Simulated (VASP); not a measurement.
# LiF (Fm-3m) in VASP: single point with LDA

Aim: the single point of LiF with LDA.

Program: VASP 6.6.1. These are calculated values, not measurements. Logs are shortened: lines on timing, memory, paths and dates and some standing lists are left out, and cuts for length are marked.

### 1 The cell of the first run

The structure is cubic, space group Fm-3m (No. 225). Conventional cell: a = 3.909 Å, b = 3.909 Å, c = 3.909 Å, α = 90.00°, β = 90.00°, γ = 90.00°. Within 2.6 Å of Li (site symmetry m-3m) lie 6 F at 1.95 Å. Within 2.6 Å of F (site symmetry m-3m) lie 6 Li at 1.95 Å.

### 2 Single point, LDA

The input, INCAR:

```
SYSTEM = LiF
  PREC = Accurate
  ENCUT = 750
  EDIFF = 1E-6
  ISMEAR = 0
  SIGMA = 0.01
  LREAL = .FALSE.
  LASPH = .TRUE.
  NELM = 120
  ALGO = Normal
  ISIF = 2
  LWAVE = .FALSE.
  LCHARG = .FALSE.
  GGA = CA
  NBANDS = 12
  GGA_COMPAT = .FALSE.
```

The input, KPOINTS:

```
Automatic mesh
0
G
  10 10 10
  0 0 0
```

The input, POSCAR:

```
LiF
1.0
    0.0000000000      1.9544626793      1.9544626793
    1.9544626793      0.0000000000      1.9544626793
    1.9544626793      1.9544626793      0.0000000000
Li F
1 1
Direct
    0.0000000000      0.0000000000      0.0000000000
    0.5000000000      0.5000000000      0.5000000000
```

Potentials or basis: VASP PAW LDA potentials, release 64 (Li_sv, F).

Launch:

```sh
$ cat potpaw_LDA.64/Li_sv/POTCAR potpaw_LDA.64/F/POTCAR > POTCAR
$ mpirun -np 1 vasp_std > vasp.out
```

OUTCAR:

```text
SYSTEM = LiF
   PREC = Accurate
   ENCUT = 750
   EDIFF = 1E-6
   ISMEAR = 0
   LREAL = .FALSE.
   LASPH = .TRUE.
   NELM = 120
   ISIF = 2
   GGA = CA

 ion  position               nearest neighbor table
   1  0.000  0.000  0.000-   2 1.95   2 1.95   2 1.95   2 1.95   2 1.95   2 1.95
   2  0.500  0.500  0.500-   1 1.95   1 1.95   1 1.95   1 1.95   1 1.95   1 1.95

  LATTYP: Found a face centered cubic cell.
 ALAT       =     3.9089253586

  Lattice vectors:

 A1 = (   0.0000000000,   1.9544626793,   1.9544626793)
 A2 = (   1.9544626793,   0.0000000000,   1.9544626793)
 A3 = (   1.9544626793,   1.9544626793,   0.0000000000)

Analysis of symmetry for initial positions (statically):
=====================================================================
 Subroutine PRICEL returns:
 Original cell was already a primitive cell.

 Routine SETGRP: Setting up the symmetry group for a
 face centered cubic supercell.

 Subroutine GETGRP returns: Found 48 space group operations
 (whereof 48 operations were pure point group operations)
 out of a pool of 48 trial point group operations.

The static configuration has the point symmetry O_h .

Analysis of symmetry for dynamics (positions and initial velocities):
=====================================================================
 Subroutine PRICEL returns:
 Original cell was already a primitive cell.

 Routine SETGRP: Setting up the symmetry group for a
 face centered cubic supercell.

 Subroutine GETGRP returns: Found 48 space group operations
 (whereof 48 operations were pure point group operations)
 out of a pool of 48 trial point group operations.

The dynamic configuration has the point symmetry O_h .

 Subroutine INISYM returns: Found 48 space group operations
 (whereof 48 operations are pure point group operations),
 and found     1 'primitive' translations

----------------------------------------------------------------------------------------

                                     Primitive cell

  volume of cell :      14.9318

  direct lattice vectors                    reciprocal lattice vectors
     0.000000000  1.954462679  1.954462679    -0.255824788  0.255824788  0.255824788
     1.954462679  0.000000000  1.954462679     0.255824788 -0.255824788  0.255824788
     1.954462679  1.954462679  0.000000000     0.255824788  0.255824788 -0.255824788

  length of vectors
     2.764027628  2.764027628  2.764027628     0.443101530  0.443101530  0.443101530

  position of ions in fractional coordinates (direct lattice)
     0.000000000  0.000000000  0.000000000
     0.500000000  0.500000000  0.500000000

  ion indices of the primitive-cell ions
   primitive index   ion index
                 1           1
                 2           2

----------------------------------------------------------------------------------------

 KPOINTS: Automatic mesh

Automatic generation of k-mesh.
 Grid dimensions read from file:
 generate k-points for:   10   10   10

 Generating k-lattice:

  Cartesian coordinates                     Fractional coordinates (reciprocal lattice)
    -0.025582479  0.025582479  0.025582479     0.100000000  0.000000000  0.000000000
     0.025582479 -0.025582479  0.025582479     0.000000000  0.100000000  0.000000000
     0.025582479  0.025582479 -0.025582479     0.000000000  0.000000000  0.100000000

  Length of vectors
     0.044310153  0.044310153  0.044310153

  Shift w.r.t. Gamma in fractional coordinates (k-lattice)
     0.000000000  0.000000000  0.000000000

 Subroutine IBZKPT returns following result:
 ===========================================

 Found     47 irreducible k-points:

 Following reciprocal coordinates:
            Coordinates               Weight
  0.000000  0.000000  0.000000      1.000000
  0.100000  0.000000  0.000000      8.000000
  0.200000  0.000000  0.000000      8.000000
  0.300000  0.000000  0.000000      8.000000
  0.400000  0.000000  0.000000      8.000000
  0.500000  0.000000  0.000000      4.000000
[... 16 lines left out ...]
  0.300000  0.300000  0.000000      6.000000
  0.400000  0.300000  0.000000     24.000000
 [... further k-points ...]
   k-points           NKPTS =     47   k-points in BZ     NKDIM =     47   number of bands    NBANDS=     12
   number of dos      NEDOS =    301   number of ions     NIONS =      2
   total plane-waves  NPLWV =  21952
   dimension x,y,z NGX =    28 NGY =   28 NGZ =   28
   dimension x,y,z NGXF=    56 NGYF=   56 NGZF=   56
   ions per type =               1   1
   NGX,Y,Z   is equivalent  to a cutoff of  16.84, 16.84, 16.84 a.u.
   NGXF,Y,Z  is equivalent  to a cutoff of  33.68, 33.68, 33.68 a.u.
 SYSTEM =  LiF
   PREC   = accura    normal or accurate (medium, high low for compatibility)
   ISTART =      0    job   : 0-new  1-cont  2-samecut
   ICHARG =      2    charge: 1-file 2-atom 10-const
   ISPIN  =      1    spin polarized calculation?
   LNONCOLLINEAR =      F non collinear calculations
   LSORBIT =      F    spin-orbit coupling
   LASPH  =      T    aspherical Exc in radial PAW
   ENCUT  =  750.0 eV  55.12 Ry    7.42 a.u.   6.17  6.17  6.17*2*pi/ulx,y,z
   NELM   =    120;   NELMIN=  2; NELMDL= -5     # of ELM steps
   EDIFF  = 0.1E-05   stopping-criterion for ELM
   LREAL  =      F    real-space projection
[... 7 lines left out ...]
   TEBEG  =    0.0;   TEEND  =   0.0 temperature during run
   PSTRESS=    0.0 pullay stress
   NELECT =      10.0000    total number of electrons
   NUPDOWN=      -1.0000    fix difference up-down
   EMIN   =  10.00;   EMAX   =-10.00  energy-range for DOS
   EFERMI =   0.00;   METHOD = LEGACY
   ISMEAR =     0;   SIGMA  =   0.01  broadening in eV -4-tet -1-fermi 0-gaus
   EFERMI_NEDOS =   21; number of points for ismear=-14 and -15
   IALGO  =     38    algorithm
   IMIX   =      4    mixing-type and parameters
     AMIX     =   0.40;   BMIX     =  1.00
     AMIX_MAG =   1.60;   BMIX_MAG =  1.00
  volume/ion in A,a.u.               =       7.47        50.38
  Fermi-wavevector in a.u.,A,eV,Ry     =   1.432311  2.706676 27.912569  2.051516
  Thomas-Fermi vector in A             =   2.551953
   LORBIT       =      0    0 simple, 1 ext, 2 COOP (PROOUT), +10 PAW based schemes
   GGA     = CA    functional components
   LHFCALC =     F    Hartree Fock is set to
   AEXX    =    0.0000 exact exchange contribution
   IVDW    =     0    specifies the selected vdW correction
   LEPSILON=     F    determine dielectric tensor
   LRPA    =     F    only Hartree local field effects (RPA)
 non-spin polarized calculation
 Gauss-broadening in eV      SIGMA  =   0.01
  energy-cutoff  :      750.00
  volume of cell :       14.93
 maximum number of plane-waves:       725
 NGX is ok and might be reduce to    28

 number of electron      10.0000000 magnetization

 number of electron       9.9999997 magnetization

 Free energy of the ion-electron system (eV)
  ---------------------------------------------------
  ext. energy  EPLUGINS =         0.00000000
  ---------------------------------------------------
  free energy    TOTEN  =       -10.50677826 eV

  energy without entropy =      -10.50677826  energy(sigma->0) =      -10.50677826

 E-fermi :  -0.6049     XC(G=0): -11.1252

 val. band max:       -0.7201812835   @ k =   0.0000   0.0000   0.0000
 cond. band min:       8.9602796292   @ k =   0.0000   0.0000   0.0000
 fundamental gap:      9.6804609127
 Fermi energy:        -0.6048611411

 k-point     1 :       0.0000    0.0000    0.0000
  band No.  band energies     occupation
      1     -40.2966      2.00000
      2     -20.5468      2.00000
      3      -0.7202      2.00000
      4      -0.7202      2.00000
      5      -0.7202      2.00000
      6       8.9603      0.00000
      7      23.9190      0.00000
      8      23.9190      0.00000
      9      23.9190      0.00000
     10      24.0843      0.00000
     11      24.0843      0.00000
     12      24.0843      0.00000

 k-point     2 :       0.1000    0.0000    0.0000
  band No.  band energies     occupation
      1     -40.2869      2.00000
      2     -20.5014      2.00000
      3      -1.0428      2.00000
      4      -0.7468      2.00000
      5      -0.7468      2.00000
      6       9.2409      0.00000
      7      20.9672      0.00000
      8      22.5139      0.00000
      9      22.5139      0.00000
     10      25.2364      0.00000
     11      25.2364      0.00000
     12      25.3675      0.00000

 k-point     3 :       0.2000    0.0000    0.0000
  band No.  band energies     occupation
      1     -40.2617      2.00000
      2     -20.3791      2.00000
      3      -1.8214      2.00000
      4      -0.8152      2.00000
      5      -0.8152      2.00000
      6       9.8247      0.00000
      7      18.4466      0.00000
      8      20.9092      0.00000
      9      20.9092      0.00000
     10      26.4410      0.00000
     11      26.6604      0.00000
     12      26.6604      0.00000
[... 286 lines left out ...]
 k-point    23 :       0.3000    0.3000    0.0000
  band No.  band energies     occupation
      1     -40.2121      2.00000
      2     -20.0354      2.00000
      3      -2.9088      2.00000
      4      -1.5027      2.00000
      5      -1.5027      2.00000
      6      12.1043      0.00000
      7      17.2785      0.00000
      8      18.8424      0.00000
      9      20.2183      0.00000
     10      20.2183      0.00000
     11      35.0329      0.00000
     12      35.5991      0.00000

 k-point    24 :       0.4000    0.3000    0.0000
  band No.  band energies     occupation
      1     -40.1935      2.00000
      2     -19.8943      2.00000
      3      -3.4090      2.00000
      4      -1.7493      2.00000
      5      -1.6175      2.00000
      6      12.8828      0.00000
      7      16.1812      0.00000
      8      18.3932      0.00000
      9      19.9631      0.00000
     10      21.0572      0.00000
     11      34.9898      0.00000
     12      35.4292      0.00000

 [... further k-points ...]

------------------------ aborting loop because EDIFF is reached ----------------------------------------

  FORCE on cell =-STRESS in cart. coord.  units (eV):
  Direction    XX          YY          ZZ          XY          YZ          ZX
  --------------------------------------------------------------------------------------
  -------------------------------------------------------------------------------------
  Total       -0.0494413     -0.0494413     -0.0494413      0.0000000     -0.0000000      0.0000000
  in kB       -5.3050397     -5.3050397     -5.3050397      0.0000000     -0.0000000      0.0000000
  external PRESSURE =      -5.3050397 kB  Pullay stress =       0.0000000 kB

 VOLUME and BASIS-vectors are now :
 -----------------------------------------------------------------------------
  energy-cutoff  :      750.00
  volume of cell :       14.93
      direct lattice vectors                 reciprocal lattice vectors
     0.000000000  1.954462679  1.954462679    -0.255824788  0.255824788  0.255824788
     1.954462679  0.000000000  1.954462679     0.255824788 -0.255824788  0.255824788
     1.954462679  1.954462679  0.000000000     0.255824788  0.255824788 -0.255824788

 POSITION                                       TOTAL-FORCE (eV/Angst)
 -----------------------------------------------------------------------------------
      0.00000      0.00000      0.00000         0.000000     -0.000000      0.000000
      1.95446      1.95446      1.95446        -0.000000      0.000000     -0.000000
 -----------------------------------------------------------------------------------
    total drift:                                0.000000      0.000000      0.000000

  FREE ENERGIE OF THE ION-ELECTRON SYSTEM (eV)
  ---------------------------------------------------
  free  energy   TOTEN  =       -10.5067782599 eV

  energy  without entropy=      -10.5067782599  energy(sigma->0) =      -10.50677826
```

It took 18 s on 1 thread of Intel Xeon 8481C, shared host; peak memory 0.14 GiB.

What came out:

```
Free energy            : -10.5068 eV
Pressure               : -0.5 GPa
Band gap on the k mesh : 9.68 eV
```

A k mesh can miss the band edges. As with any semilocal functional, this LDA gap is likely too small.
